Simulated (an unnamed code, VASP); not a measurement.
## One calculation of Al, two programs

Contents of INCAR:

```
SYSTEM = Al
PREC = Accurate
ENCUT = 520
EDIFF = 1E-6
ISMEAR = 0
SIGMA = 0.15
LREAL = .False.
LASPH = .True.
NELM = 80
ALGO = Fast
ISIF = 2
LWAVE = .False.
LCHARG = .False.
GGA = PS
NBANDS = 8
```

Contents of KPOINTS:

```
regular mesh
0
Gamma
  26 26 26
  0 0 0
```

POSCAR

```
Al
1.0
   -1.6907770516      1.5221009562      1.6064390039
    1.6907770516     -1.5221009562      1.6064390039
    1.6907770516      1.5221009562     -1.6064390039
Al
1
Direct
    0.0000000000      0.0000000000      0.0000000000
```

Input for the unnamed code:

```yaml
crystal:
  lattice:
    - [-1.6907770516, 1.5221009562, 1.6064390039]
    - [1.6907770516, -1.5221009562, 1.6064390039]
    - [1.6907770516, 1.5221009562, -1.6064390039]
  atoms:
    - { symbol: Al, position: [0.0, 0.0, 0.0] }
basis:
  ecutwfc: 420
kpoints:
  mp_grid: { grid: [26, 26, 26] }
hamiltonian:
  xc: pbesol
scf:
  occupations: { method: gaussian, width: 0.15 }
output:
  forces: true
  stress: true
  eigenvalues: true
```

Change from the starting cell: strain +0.0525 x Voigt [1, -1, 0, 0, 0, 0], atoms carried along.

Alike in both runs: task single point; functional PBEsol; k mesh 26 × 26 × 26; occupations gaussian, width 0.15 eV; no spin polarisation.

```csv
,VASP,unnamed code
version,VASP 6.6.1,unnamed code
potentials or method,"VASP PAW PBE potentials, release 64 (Al)","scalar-relativistic, plane waves, PAW"
plane-wave cutoff (eV),520,420
valence electrons in the cell,3,3
```

|  | VASP | unnamed code | unnamed code less VASP |
| --- | --- | --- | --- |
| gap on the k mesh at the Fermi level (eV) | none | none | - |
| pressure (GPa) | 0.1 | 0.1 | -0.07 |
| traceless stress, the component that is largest in VASP (GPa) | 1.91 | 1.91 | -0.004 |

VASP's potentials were made for PBE, not for PBEsol. A gap of «none» marks a metal or a gap that the smearing closes. The functional is the same, so the differences come from potentials, cutoffs and numerics.

How long it took:

|  | unnamed code | VASP |
| --- | --- | --- |
| wall time | 15 s | not given |
| run on | 1 thread | 1 core |
| processor | Arm Neoverse V1 | Intel Xeon 6975P-C (Granite Rapids) |
| launch command | `dft run input.yaml --threads 1 --pin off --max-ram 2560MiB --backend cpu --events-out ev --progress --plain --runs-dir out` | `mpirun -np 1 vasp_std > vasp.out` |

Each time is that of a single run on a host shared with other jobs, which can slow it. A run may also have computed things that aren't shown. The unnamed code was a development build. These times show the scale of the cost.
